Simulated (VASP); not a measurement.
Input of a VASP 6.6.1 run:

Contents of INCAR:

```
SYSTEM = La
PREC = Accurate ; ENCUT = 400
EDIFF = 1E-8 ; ISMEAR = -1
SIGMA = 0.05 ; LREAL = .FALSE.
LASPH = .TRUE. ; NELM = 200
ALGO = Normal ; ISIF = 2
LWAVE = .FALSE. ; LCHARG = .FALSE.
LEFG = .TRUE. ; NBANDS = 18
GGA_COMPAT = .FALSE. ; LMAXMIX = 6
```

File KPOINTS:

```
Automatic mesh
0
G
  11 11 6
  0 0 0
```

POSCAR

```
La
1.0
    3.7875020712      0.0000000000      0.0000000000
   -1.8937510356      3.2800730105      0.0000000000
    0.0000000000      0.0000000000      6.0700000000
La
2
Direct
    0.3333333333      0.6666666667      0.2500000000
    0.6666666667      0.3333333333      0.7500000000
```

Potentials or basis: VASP PAW LDA potentials, release 64 (La).

Run with:

```sh
$ cat potpaw_LDA.64/La/POTCAR > POTCAR
$ mpirun -np 1 vasp_std > vasp.out
```

Problem. Predict the band gap on the k mesh.

Solution. Zero (bands 11 and 12 overlap by 1.34 eV).

Problem. Estimate the pressure.

Solution. -3.5 GPa.

Electric field gradients, principal values (V/Å²):
```
atom   least  middle  greatest (by size)
1 La  -8.673  -8.675              17.348
2 La  -8.673  -8.675              17.348
```

Caveat: the cell differs from its parent crystal (equal xx and yy strain of +1 %); the cell stands under tension; without QUAD_EFG the Cq values of the log hold for a quadrupole moment of 1 mb, not for the nuclei; spin-orbit coupling is left out, which moves the levels of the heavy elements.

Timing: the VASP run behind this (2 atoms in its input) took 62 s (wall time) on one MPI rank of Intel Xeon 8481C. The host was shared with other jobs, which can slow a run.
